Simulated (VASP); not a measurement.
# CF4 in VASP: further runs, part 2 of 2

VASP 6.6.1. Earlier steps stand in the parts before.

## Step 3: Single point, LDA

Input file INCAR:

```
  PREC = Accurate
  ENCUT = 520
  EDIFF = 1E-7
  ISMEAR = -1
  SIGMA = 0.02
  LREAL = Auto
  LASPH = True
  NELM = 100
  ALGO = Normal
  ISIF = 2
  LWAVE = False
  LCHARG = False
  NBANDS = 154
```

Input file KPOINTS:

```
regular mesh
0
Gamma
  1 1 1
```

Input file POSCAR:

```
CF4
1.0
    9.2862710000      0.0000000000      0.0000000000
    0.0000000000      9.2862710000      0.0000000000
    0.0000000000      0.0000000000      9.2862710000
C F
8 32
Direct
    0.2847106228      0.8785011766      0.5812020778
    0.5748809183      0.4808711699      0.3859137861
    0.6346788716      0.1622825782      0.9845502032
    0.7852883036      0.9373299573      0.4243360979
    0.9449433470      0.7279778934      0.8900450999
    0.1584597305      0.3387473831      0.7897680350
    1.0935821279      0.4440856830      0.3031895149
    0.4919843498      0.6663815863      0.9999385114
    0.1595042833      0.9542366360      0.5566712408
    0.2611812643      0.7528317879      0.5250439062
    0.3934733328      0.9389560137      0.5027098606
    0.3223145222      0.8601838133      0.7116527183
    0.6863788489      0.4609169816      0.3069046768
    0.5055958414      0.6024377277      0.3562463340
    0.4828848953      0.3623844275      0.3817786494
    0.6164045826      0.5065219398      0.5185504494
    0.6992365396      0.2806831720      0.9506506971
    0.6843543549      0.0540582975      0.8963339536
    0.6453290024      0.1362226022      1.1239172322
    0.4998023426      0.1754094835      0.9405066899
    0.6772040144      0.9361023386      0.3324046864
    0.7752196764      1.0472126002      0.5186581352
    0.7888634738      0.8233767892      0.5085895081
    0.8980246215      0.9434895880      0.3446054934
    1.0482679215      0.7937739487      0.8103360326
    1.0210664754      0.6579605527      0.9860039622
    0.8630913313      0.8274688516      0.9561426756
    0.8734830159      0.6377371498      0.8143527149
    0.0469294941      0.2476020784      0.7570746105
    0.1110241129      0.4634260620      0.8176802077
    0.2198837402      0.2898257008      0.9122929968
    0.2485066395      0.3321031661      0.6863680804
    1.1067628761      0.5606556173      0.2106873685
    0.9794243567      0.3660780522      0.2877796696
    1.1993404026      0.3699655115      0.2617735364
    1.0907499900      0.4802035176      0.4414043053
    0.4646967550      0.5785099315      0.8894312906
    0.5513515597      0.7871728060      0.9597286144
    0.3775573640      0.6846343382      1.0703650583
    0.5826666054      0.5918522085      1.0816182298
```

Potentials or basis: VASP PAW LDA potentials, release 64 (C, F).

Started as:

```console
$ cat potpaw_LDA.64/C/POTCAR potpaw_LDA.64/F/POTCAR > POTCAR
$ mpirun -np 1 vasp_gam > vasp.out
```

OUTCAR:

```text
PREC = Accurate
   ENCUT = 520
   EDIFF = 1E-7
   ISMEAR = -1
   LREAL = Auto
   LASPH = True
   NELM = 100
   ISIF = 2

 ion  position               nearest neighbor table
   1  0.285  0.879  0.581-  12 1.27  10 1.30  11 1.37   9 1.38
   2  0.575  0.481  0.386-  13 1.28  16 1.31  14 1.33  15 1.39
   3  0.635  0.162  0.985-  17 1.29  19 1.32  20 1.32  18 1.38
   4  0.785  0.937  0.424-  24 1.28  23 1.32  21 1.32  22 1.35
   5  0.945  0.728  0.890-  28 1.28  26 1.31  27 1.34  25 1.36
   6  0.158  0.339  0.790-  30 1.27  32 1.27  31 1.35  29 1.37
   7  0.094  0.444  0.303-  35 1.26  34 1.29  36 1.33  33 1.39
   8  0.492  0.666  1.000-  39 1.26  38 1.30  40 1.33  37 1.34
   9  0.160  0.954  0.557-   1 1.38
  10  0.261  0.753  0.525-   1 1.30
  11  0.393  0.939  0.503-   1 1.37
  12  0.322  0.860  0.712-   1 1.27
  13  0.686  0.461  0.307-   2 1.28
  14  0.506  0.602  0.356-   2 1.33
[... 24 lines left out ...]
  39  0.378  0.685  0.070-   8 1.26
  40  0.583  0.592  0.082-   8 1.33

  LATTYP: Found a simple cubic cell.
 ALAT       =     9.2862710000

  Lattice vectors:

 A1 = (   9.2862710000,   0.0000000000,   0.0000000000)
 A2 = (   0.0000000000,   9.2862710000,   0.0000000000)
 A3 = (   0.0000000000,   0.0000000000,   9.2862710000)

Analysis of symmetry for initial positions (statically):
=====================================================================
 Subroutine PRICEL returns:
 Original cell was already a primitive cell.

 Routine SETGRP: Setting up the symmetry group for a
 simple cubic supercell.

 Subroutine GETGRP returns: Found  1 space group operations
 (whereof  1 operations were pure point group operations)
 out of a pool of 48 trial point group operations.

The static configuration has the point symmetry C_1 .

Analysis of symmetry for dynamics (positions and initial velocities):
=====================================================================
[... 185 lines left out ...]
  Thomas-Fermi vector in A             =   2.256025
   LORBIT       =      0    0 simple, 1 ext, 2 COOP (PROOUT), +10 PAW based schemes
   GGA     = CA    functional components
   LHFCALC =     F    Hartree Fock is set to
   AEXX    =    0.0000 exact exchange contribution
   IVDW    =     0    specifies the selected vdW correction
   LEPSILON=     F    determine dielectric tensor
   LRPA    =     F    only Hartree local field effects (RPA)
 non-spin polarized calculation
  energy-cutoff  :      520.00
  volume of cell :      800.80
 maximum number of plane-waves:     10816
 NGX is ok and might be reduce to    70
   NGX = 35   NGY = 35   NGZ = 35

 number of electron     256.0000017 magnetization

 Free energy of the ion-electron system (eV)
  ---------------------------------------------------
  ext. energy  EPLUGINS =         0.00000000
  ---------------------------------------------------
  free energy    TOTEN  =      -224.96212325 eV

  energy without entropy =     -224.96212325  energy(sigma->0) =     -224.96212325

 E-fermi :  -6.0353     XC(G=0):  -6.5347

 val. band max:       -6.6219673059   @ k =   0.0000   0.0000   0.0000
 cond. band min:       1.7806931001   @ k =   0.0000   0.0000   0.0000
 fundamental gap:      8.4026604060
 Fermi energy:        -6.0353149870

 k-point     1 :       0.0000    0.0000    0.0000
  band No.  band energies     occupation
      1     -31.9564      2.00000
      2     -31.8622      2.00000
      3     -31.8317      2.00000
      4     -31.6246      2.00000
      5     -31.6103      2.00000
      6     -31.5863      2.00000
[... 132 lines left out ...]
    139       4.7758      0.00000
    140       4.8565      0.00000
 [bands above 140 left out]

------------------------ aborting loop because EDIFF is reached ----------------------------------------

  FORCE on cell =-STRESS in cart. coord.  units (eV):
  Direction    XX          YY          ZZ          XY          YZ          ZX
  --------------------------------------------------------------------------------------
  -------------------------------------------------------------------------------------
  Total       12.5001150      6.7169876      5.4478821     -4.5763373     -0.3547911      0.6214580
  in kB       25.0092421     13.4388180     10.8996918     -9.1559740     -0.7098380      1.2433641
  external PRESSURE =      16.4492506 kB  Pullay stress =       0.0000000 kB

 VOLUME and BASIS-vectors are now :
 -----------------------------------------------------------------------------
  energy-cutoff  :      520.00
  volume of cell :      800.80
      direct lattice vectors                 reciprocal lattice vectors
     9.286271000  0.000000000  0.000000000     0.107685852  0.000000000  0.000000000
     0.000000000  9.286271000  0.000000000     0.000000000  0.107685852  0.000000000
     0.000000000  0.000000000  9.286271000     0.000000000  0.000000000  0.107685852

 POSITION                                       TOTAL-FORCE (eV/Angst)
 -----------------------------------------------------------------------------------
      2.64390      8.15800      5.39720        -0.602070      0.853676     -3.367132
      5.33850      4.46550      3.58370        -1.967475      0.006886      1.612515
      5.89380      1.50700      9.14280        -0.729414     -1.332775     -2.067355
      7.29240      8.70430      3.94050        -0.850036      0.544961      1.274597
      8.77500      6.76020      8.26520         2.194225      1.679907      0.857872
      1.47150      3.14570      7.33400        -1.059567     -3.545839      1.773945
[... 32 lines left out ...]
      3.50610      6.35770      0.65343        -2.933759      1.093558      1.560684
      5.41080      5.49610      0.75793         1.118923     -0.033327      0.617591
 -----------------------------------------------------------------------------------
    total drift:                                0.020096      0.016533     -0.015968

  FREE ENERGIE OF THE ION-ELECTRON SYSTEM (eV)
  ---------------------------------------------------
  free  energy   TOTEN  =      -224.9621232451 eV

  energy  without entropy=     -224.9621232451  energy(sigma->0) =     -224.96212325
```

OSZICAR:

```text
N       E                     dE             d eps       ncg     rms          rms(c)
DAV:   1     0.258117174544E+04    0.25812E+04   -0.15871E+05   340   0.159E+03
DAV:   2    -0.265983866239E+02   -0.26078E+04   -0.25368E+04   382   0.406E+02
DAV:   3    -0.234985106178E+03   -0.20839E+03   -0.20767E+03   344   0.125E+02
[... 11 lines left out ...]
DAV:  15    -0.224962121255E+03   -0.59326E-05   -0.24452E-05   344   0.234E-02    0.844E-03
DAV:  16    -0.224962122547E+03   -0.12922E-05   -0.54054E-06   352   0.137E-02    0.296E-03
DAV:  17    -0.224962123046E+03   -0.49893E-06   -0.24286E-06   344   0.717E-03    0.268E-03
DAV:  18    -0.224962123169E+03   -0.12327E-06   -0.83108E-07   344   0.464E-03    0.122E-03
DAV:  19    -0.224962123245E+03   -0.76143E-07   -0.18116E-07   240   0.219E-03
   1 F= -.22496212E+03 E0= -.22496212E+03  d E =-.265665E-12
```

Wall time 2.5 min (1 thread of Intel Xeon Platinum 8488C (Sapphire Rapids), shared host); peak memory 0.49 GiB.

Results:

```yaml
Free_energy: -224.9621 eV
Pressure: 1.6 GPa
Largest_force: 4.242 eV/Å
Band_gap_on_the_k_mesh: 8.40 eV
```

Forces on the atoms (eV/Å):
```
C   -0.602  0.854 -3.367
C   -1.967  0.007  1.613
C   -0.729 -1.333 -2.067
C   -0.850  0.545  1.275
C    2.194  1.680  0.858
C   -1.060 -3.546  1.774
C   -0.551  2.098 -0.583
C    1.741 -2.129 -0.851
F    1.508 -0.039  1.095
F   -0.321 -1.886 -0.778
F   -0.748  0.215  0.904
F    0.177  0.824  2.149
F    0.821 -0.518 -1.324
F   -0.791 -0.163 -1.512
F    1.305  1.746 -0.182
F    0.635 -1.073  1.556
F    1.309  1.259  0.114
F    0.533  0.380  1.556
F    0.047 -0.363 -0.459
F   -1.180  0.115  0.842
F   -1.241 -0.088  0.341
F    0.011  0.377 -0.937
F   -0.211 -1.252 -0.126
F    2.277  0.370 -0.517
F   -0.942  0.399 -0.522
F   -0.073 -0.652  1.359
F    0.127 -0.648 -0.708
F   -1.443 -0.586 -1.093
F    0.458  0.652  0.232
F   -0.925  2.631 -0.206
F    0.121 -0.232 -0.238
F    1.505  0.393 -1.650
F   -1.507 -0.139  1.583
F   -2.264 -0.381 -1.123
F    3.411 -2.507  0.265
F    1.004  0.863  0.047
F   -0.156  0.369 -1.027
F    0.194  0.696 -0.467
F   -2.934  1.094  1.561
F    1.119 -0.033  0.618
```

Stress tensor (GPa, compression positive):
```
 2.50 -0.92  0.12
-0.92  1.34 -0.07
 0.12 -0.07  1.09
```

Levels at points of the mesh, in eV from the valence-band top:
```
           k point  band 124  band 125  band 126  band 127  band 128  band 129  band 130  band 131  band 132  band 133
(0.00, 0.00, 0.00)     -0.15     -0.14     -0.13     -0.03      0.00      8.40     10.16     10.23     10.27     10.32
```

Caveat: the k points lie up to 0.68 Å⁻¹ apart; the atoms stand as in a frame of molecular dynamics.
